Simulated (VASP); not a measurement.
# ErSi3 (Pm-3m) in VASP: single point with PBE

Aim: the single point of ErSi3 with PBE.

Everything below comes from runs of VASP 6.6.1. Logs are shortened: lines on timing, memory, paths and dates and some standing lists are left out, and cuts for length are marked.

### 1 The cell of the first run

Symmetry: Pm-3m, No. 221, cubic system. The conventional cell has a = 4.079 Å, b = 4.079 Å, c = 4.079 Å, α = 90.00°, β = 90.00°, γ = 90.00°. Er (site symmetry m-3m) has 12 Si at 2.88 Å within 3.8 Å. Si (site symmetry 4/mmm) has 4 Er at 2.88 Å and 8 Si at 2.88 Å within 3.8 Å.

### 2 Single point, PBE, collinear spin, antiferromagnetic start

File POSCAR:

```
ErSi3
1.0
    4.0791828160      0.0000000000      4.0791828160
    0.0000000000      4.0791828160      4.0791828160
    0.0000000000      0.0000000000      8.1583656320
Er Si
2 6
Direct
    0.0000000000      0.0000000000      0.0000000000
    0.0000000000      0.0000000000      0.5000000000
    0.0000000000      0.5000000000      0.0000000000
    0.5000000000      0.5000000000      0.5000000000
    0.5000000000      0.0000000000      0.0000000000
    0.0000000000      0.5000000000      0.5000000000
    0.5000000000      0.5000000000      0.0000000000
    0.5000000000      0.0000000000      0.5000000000
```

File INCAR.step1:

```
PREC     = Accurate       # precision mode
ENCUT    = 520            # plane-wave cutoff, eV
EDIFF    = 1E-6           # SCF threshold, eV
ISMEAR   = 0              # smearing method
SIGMA    = 0.05           # smearing width, eV
LREAL    = F              # projectors in reciprocal space
LASPH    = T              # aspherical terms in the spheres
NELM     = 150            # most SCF steps
ALGO     = Normal         # electronic algorithm
ISIF     = 2              # what is computed and relaxed
LWAVE    = F              # write WAVECAR
LCHARG   = T              # write CHGCAR
ISPIN    = 2              # spin polarisation
MAGMOM   = 2.74 -2.74 0 0 0 0 0 0 # initial moments
LMAXMIX  = 6              # l up to which the mixer works
GGA      = PE             # functional
NBANDS   = 48             # bands
```

File KPOINTS.step1:

```
Automatic mesh
0
Gamma
  8 8 4
```

File INCAR.step2:

```
PREC     = Accurate       # precision mode
ENCUT    = 520            # plane-wave cutoff, eV
EDIFF    = 1E-6           # SCF threshold, eV
ISMEAR   = -5             # smearing method
SIGMA    = 0.05           # smearing width, eV
LREAL    = F              # projectors in reciprocal space
LASPH    = T              # aspherical terms in the spheres
NELM     = 150            # most SCF steps
ALGO     = Normal         # electronic algorithm
ISIF     = 2              # what is computed and relaxed
LWAVE    = F              # write WAVECAR
LCHARG   = F              # write CHGCAR
ISPIN    = 2              # spin polarisation
MAGMOM   = 2.74 -2.74 0 0 0 0 0 0 # initial moments
LORBIT   = 11             # projections on sites
LMAXMIX  = 6              # l up to which the mixer works
GGA      = PE             # functional
NBANDS   = 48             # bands
NEDOS    = 2001           # points of the DOS
ICHARG   = 11             # starting density
```

File KPOINTS.step2:

```
Automatic mesh
0
Gamma
  12 12 6
```

Potentials or basis: VASP PAW PBE potentials, release 64 (Er, Si).

Started as:

```
$ cat potpaw_PBE.64/Er/POTCAR potpaw_PBE.64/Si/POTCAR > POTCAR
$ cp INCAR.step1 INCAR
$ cp KPOINTS.step1 KPOINTS
$ mpirun -np 1 vasp_std > vasp.out
$ cp INCAR.step2 INCAR
$ cp KPOINTS.step2 KPOINTS
$ mpirun -np 1 vasp_std > vasp.out
```

OUTCAR:

```text
PREC = Accurate
   ENCUT = 520
   EDIFF = 1E-6
   ISMEAR = -5
   LREAL = F
   LASPH = T
   NELM = 150
   ISIF = 2
   ISPIN = 2
   LORBIT = 11
   GGA = PE
   ICHARG = 11

 ion  position               nearest neighbor table
   1  0.000  0.000  0.000-   3 2.88   5 2.88   4 2.88   6 2.88   8 2.88   3 2.88   6 2.88   7 2.88
                             5 2.88   7 2.88   8 2.88   4 2.88
   2  0.000  0.000  0.500-   6 2.88   8 2.88   3 2.88   5 2.88   7 2.88   3 2.88   4 2.88   6 2.88
                             4 2.88   5 2.88   8 2.88   7 2.88
   3  0.000  0.500  0.000-   1 2.88   7 2.88   2 2.88   4 2.88   8 2.88   1 2.88   2 2.88   5 2.88
                             4 2.88   5 2.88   7 2.88   8 2.88
   4  0.500  0.500  0.500-   6 2.88   8 2.88   1 2.88   3 2.88   5 2.88   2 2.88   5 2.88   8 2.88
                             2 2.88   3 2.88   6 2.88   1 2.88
   5  0.500  0.000  0.000-   1 2.88   7 2.88   2 2.88   4 2.88   6 2.88   3 2.88   4 2.88   7 2.88
                             1 2.88   2 2.88   3 2.88   6 2.88
   6  0.000  0.500  0.500-   2 2.88   4 2.88   1 2.88   5 2.88   7 2.88   1 2.88   2 2.88   8 2.88
                             4 2.88   7 2.88   8 2.88   5 2.88
   7  0.500  0.500  0.000-   3 2.88   5 2.88   2 2.88   6 2.88   8 2.88   1 2.88   5 2.88   8 2.88
                             1 2.88   3 2.88   6 2.88   2 2.88
   8  0.500  0.000  0.500-   2 2.88   4 2.88   1 2.88   3 2.88   7 2.88   4 2.88   6 2.88   7 2.88
                             1 2.88   2 2.88   6 2.88   3 2.88

  LATTYP: Found a face centered cubic cell.
 ALAT       =     8.1583656320

  Lattice vectors:

 A1 = (   4.0791828160,  -4.0791828160,   0.0000000000)
 A2 = (   4.0791828160,   0.0000000000,   4.0791828160)
 A3 = (   0.0000000000,  -4.0791828160,   4.0791828160)

Analysis of symmetry for initial positions (statically):
=====================================================================
 Subroutine PRICEL returns following result:

  LATTYP: Found a simple cubic cell.
 ALAT       =     4.0791828160
[... 12 lines left out ...]
 Subroutine GETGRP returns: Found 48 space group operations
 (whereof 48 operations were pure point group operations)
 out of a pool of 48 trial point group operations.

The static configuration has the point symmetry O_h .

Analysis of symmetry for dynamics (positions and initial velocities):
=====================================================================
 Subroutine PRICEL returns following result:

  LATTYP: Found a simple cubic cell.
 ALAT       =     4.0791828160
[... 12 lines left out ...]
 Subroutine GETGRP returns: Found 48 space group operations
 (whereof 48 operations were pure point group operations)
 out of a pool of 48 trial point group operations.

The dynamic configuration has the point symmetry O_h .

Analysis of structural, dynamic, and magnetic symmetry:
=====================================================================
 Subroutine PRICEL returns following result:

  LATTYP: Found a simple cubic cell.
 ALAT       =     4.0791828160
[... 12 lines left out ...]
 Subroutine GETGRP returns: Found 48 space group operations
 (whereof 48 operations were pure point group operations)
 out of a pool of 48 trial point group operations.

The overall configuration has the point symmetry O_h .

 Subroutine INISYM returns: Found 48 space group operations
 (whereof 48 operations are pure point group operations),
 and found     2 'primitive' translations

----------------------------------------------------------------------------------------

                                     Primitive cell

  volume of cell :      67.8765

  direct lattice vectors                    reciprocal lattice vectors
     0.000000000 -4.079182816  0.000000000     0.000000000 -0.245147140  0.000000000
     4.079182816  0.000000000  0.000000000     0.245147140  0.000000000  0.000000000
     0.000000000  0.000000000  4.079182816     0.000000000  0.000000000  0.245147140

  length of vectors
     4.079182816  4.079182816  4.079182816     0.245147140  0.245147140  0.245147140

  position of ions in fractional coordinates (direct lattice)
     0.000000000  0.000000000  0.000000000
     0.500000000  0.000000000  0.500000000
     0.500000000  0.500000000  0.000000000
     0.000000000  0.500000000  0.500000000

  ion indices of the primitive-cell ions
   primitive index   ion index
                 1           1
                 2           3
                 3           7
                 4           5

----------------------------------------------------------------------------------------

[... 69 lines left out ...]
   ENCUT  =  520.0 eV  38.22 Ry    6.18 a.u.  10.73 10.73 15.17*2*pi/ulx,y,z
   NELM   =    150;   NELMIN=  2; NELMDL=  0     # of ELM steps
   EDIFF  = 0.1E-05   stopping-criterion for ELM
   LREAL  =      F    real-space projection
   EDIFFG = 0.1E-04   stopping-criterion for IOM
   NSW    =      0    number of steps for IOM
   IBRION =     -1    ionic relax: 0-MD 1-quasi-New 2-CG
   NFREE  =      0    steps in history (QN), initial steepest desc. (CG)
   ISIF   =      2    stress and relaxation
   ISYM   =      2    0-nonsym 1-usesym 2-fastsym
   POTIM  = 0.5000    time-step for ionic-motion
   TEBEG  =    0.0;   TEEND  =   0.0 temperature during run
   PSTRESS=    0.0 pullay stress
   NELECT =      68.0000    total number of electrons
   NUPDOWN=      -1.0000    fix difference up-down
   EMIN   =  10.00;   EMAX   =-10.00  energy-range for DOS
   EFERMI =   0.00;   METHOD = LEGACY
   ISMEAR =    -5;   SIGMA  =   0.05  broadening in eV -4-tet -1-fermi 0-gaus
   EFERMI_NEDOS =   21; number of points for ismear=-14 and -15
   IALGO  =     38    algorithm
   IMIX   =      4    mixing-type and parameters
     AMIX     =   0.40;   BMIX     =  1.00
     AMIX_MAG =   1.60;   BMIX_MAG =  1.00
  volume/ion in A,a.u.               =      16.97       114.51
  Fermi-wavevector in a.u.,A,eV,Ry     =   1.300154  2.456934 22.999277  1.690399
  Thomas-Fermi vector in A             =   2.431371
   LORBIT       =     11    0 simple, 1 ext, 2 COOP (PROOUT), +10 PAW based schemes
   GGA     = PE    functional components
   LHFCALC =     F    Hartree Fock is set to
   AEXX    =    0.0000 exact exchange contribution
   IVDW    =     0    specifies the selected vdW correction
   LEPSILON=     F    determine dielectric tensor
   LRPA    =     F    only Hartree local field effects (RPA)
 spin polarized calculation
 Fermi weights with tetrahedron method with Bloechl corrections
  energy-cutoff  :      520.00
  volume of cell :      135.75
 maximum number of plane-waves:      3695
 NGX is ok and might be reduce to    48

 number of electron      67.9999998 magnetization       0.0000000

 Free energy of the ion-electron system (eV)
  ---------------------------------------------------
  ext. energy  EPLUGINS =         0.00000000
  ---------------------------------------------------
  free energy    TOTEN  =       -44.07772942 eV

  energy without entropy =      -44.07772942  energy(sigma->0) =      -44.07772942

 E-fermi :   7.4546     XC(G=0): -11.2603

 val. band max:        7.4615569082   @ k =   0.0000   0.0000   0.1667
 cond. band min:       7.4487267035   @ k =   0.5000   0.0000   0.0000
 fundamental gap:     -0.0128302047
 Fermi energy:         7.4545862921

 spin component 1

 k-point     1 :       0.0000    0.0000    0.0000
  band No.  band energies     occupation
      1     -41.3085      1.00000
      2     -40.2968      1.00000
      3     -15.5165      1.00000
      4     -15.5165      1.00000
      5     -15.5165      1.00000
      6     -14.8346      1.00000
[... 1165 lines left out ...]
     45      11.2258      0.00000
     46      11.3068      0.00000

 [... further k-points ...]

 spin component 2

 k-point     1 :       0.0000    0.0000    0.0000
  band No.  band energies     occupation
      1     -41.3085      1.00000
      2     -40.2968      1.00000
      3     -15.5165      1.00000
      4     -15.5165      1.00000
      5     -15.5165      1.00000
      6     -14.8346      1.00000
[... 1165 lines left out ...]
     45      11.2258      0.00000
     46      11.3069      0.00000

 [... further k-points ...]

 [bands above 46 left out]

------------------------ aborting loop because EDIFF is reached ----------------------------------------

  FORCE on cell =-STRESS in cart. coord.  units (eV):
  Direction    XX          YY          ZZ          XY          YZ          ZX
  --------------------------------------------------------------------------------------
  -------------------------------------------------------------------------------------
  Total       -2.2256037     -2.2256037     -2.2256037     -0.0000000     -0.0000000      0.0000000
  in kB      -26.2669053    -26.2669053    -26.2669053     -0.0000000     -0.0000000      0.0000000
  external PRESSURE =     -26.2669053 kB  Pullay stress =       0.0000000 kB

 VOLUME and BASIS-vectors are now :
 -----------------------------------------------------------------------------
  energy-cutoff  :      520.00
  volume of cell :      135.75
      direct lattice vectors                 reciprocal lattice vectors
     4.079182816  0.000000000  4.079182816     0.245147140  0.000000000  0.000000000
     0.000000000  4.079182816  4.079182816     0.000000000  0.245147140  0.000000000
     0.000000000  0.000000000  8.158365632    -0.122573570 -0.122573570  0.122573570

 POSITION                                       TOTAL-FORCE (eV/Angst)
 -----------------------------------------------------------------------------------
      0.00000      0.00000      0.00000         0.000000     -0.000000     -0.000000
      0.00000      0.00000      4.07918         0.000000     -0.000000     -0.000000
      0.00000      2.03959      2.03959        -0.000000      0.000000     -0.000000
      2.03959      2.03959      8.15837         0.000000     -0.000000     -0.000000
      2.03959      0.00000      2.03959        -0.000000      0.000000      0.000000
      0.00000      2.03959      6.11877        -0.000000     -0.000000      0.000000
      2.03959      2.03959      4.07918         0.000000     -0.000000      0.000000
      2.03959      0.00000      6.11877         0.000000      0.000000     -0.000000
 -----------------------------------------------------------------------------------
    total drift:                               -0.000000      0.000000     -0.000000

  FREE ENERGIE OF THE ION-ELECTRON SYSTEM (eV)
  ---------------------------------------------------
  free  energy   TOTEN  =       -44.0777294207 eV

  energy  without entropy=      -44.0777294207  energy(sigma->0) =      -44.07772942

 total charge

# of ion       s       p       d       f       tot
--------------------------------------------------
    1        2.070   5.798   0.613  11.345  19.824
    2        2.070   5.798   0.613  11.345  19.824
    3        0.816   0.756   0.000   0.000   1.573
    4        0.816   0.756   0.000   0.000   1.573
    5        0.816   0.756   0.000   0.000   1.573
    6        0.816   0.756   0.000   0.000   1.573
    7        0.816   0.756   0.000   0.000   1.573
    8        0.816   0.756   0.000   0.000   1.573
--------------------------------------------------
tot          9.037  16.134   1.225  22.690  49.085

 magnetization (x)

# of ion       s       p       d       f       tot
--------------------------------------------------
    1        0.000  -0.020   0.027   2.341   2.348
    2       -0.000   0.020  -0.027  -2.341  -2.348
    3        0.000   0.000   0.000   0.000   0.000
    4        0.000   0.000   0.000   0.000   0.000
    5        0.000   0.000   0.000   0.000   0.000
    6        0.000   0.000   0.000   0.000   0.000
    7        0.000   0.000   0.000   0.000   0.000
    8        0.000   0.000   0.000   0.000   0.000
--------------------------------------------------
tot          0.000   0.000   0.000  -0.000  -0.000
```

It took 1.8 h on 1 thread of Oxide Virtual Turin-like, shared host; peak memory 0.71 GiB.

What came out:

```
Net moment                                            : 0.00 μB per cell
Site moments                                          : Er +2.35, -2.35; Si +0.00 μB
Valence electrons inside the program's atomic spheres : Er 19.82; Si 1.57
```

Levels at points of the mesh, in eV from the Fermi level:
Spin up:
```tsv
k point	band 30	band 31	band 32	band 33	band 34	band 35	band 36	band 37	band 38	band 39
(0.00, 0.00, 0.00)	-0.29	-0.29	0.01	0.01	0.01	0.01	1.21	1.39	2.02	2.02
(0.50, 0.00, 0.00)	-0.59	-0.50	-0.24	-0.24	-0.21	-0.01	0.21	0.38	0.38	0.70
(0.00, 0.00, 0.50)	-0.33	-0.33	-0.27	-0.06	-0.06	-0.01	0.22	0.92	0.92	1.09
```
Spin down:
```
           k point  band 31  band 32  band 33  band 34  band 35  band 36  band 37  band 38
(0.00, 0.00, 0.00)    -0.29     0.01     0.01     0.01     0.01     1.21     1.39     2.02
(0.50, 0.00, 0.00)    -0.50    -0.24    -0.24    -0.21    -0.01     0.21     0.38     0.38
(0.00, 0.00, 0.50)    -0.33    -0.27    -0.06    -0.06    -0.01     0.22     0.92     0.92
```

Caveat: the magnetic or orbital state may not be the lowest; the antiferromagnetic order is the one typed at the start, and another may lie lower; spin-orbit coupling is left out, which moves the levels of the heavy elements; semilocal functionals describe open f shells poorly, which spoils levels, moments and volumes.
